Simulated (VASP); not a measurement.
**Rh: single point with PBE**

The system is Rh.

```
CELL_PARAMETERS angstrom
0.00000 1.87416 1.87416
1.87416 0.00000 1.87416
1.87416 1.87416 0.00000
ATOMIC_POSITIONS crystal
Rh 0.00000 0.00000 0.00000
```

| Quantity | Value |
| --- | --- |
| Program | VASP 6.6.1 |
| Task | single point |
| Functional | PBE |
| Potentials or basis | VASP PAW PBE potentials, release 64 (Rh_pv) |
| Cutoff | 500 eV |
| k mesh | 14 × 14 × 14 |
| Occupations | fermi-dirac, width 0.1 eV |
| Spin | no spin polarisation |

| Quantity | Value |
| --- | --- |
| Pressure | 20.1 GPa |
| Band gap on the k mesh | zero (an odd number of electrons rules out a gap without spin polarisation) |

Levels at points of the mesh, in eV from the Fermi level:
```
           k point  band 4  band 5  band 6  band 7  band 8  band 9  band 10  band 11
(0.00, 0.00, 0.00)   -8.28   -3.28   -3.28   -3.28   -1.04   -1.04    15.96    20.43
(0.50, 0.00, 0.00)   -6.48   -3.37   -3.37    0.63    0.63    0.69     9.11    15.48
(0.50, 0.50, 0.00)   -6.73   -6.34    0.60    1.08    1.08    3.33    12.85    13.59
```

Run time: 13 s on 1 thread of AMD EPYC 7R43 64-Core Processor (Zen 3), with other jobs on the host, peak memory 0.1 GiB.

Caveat: the cell stands under pressure.
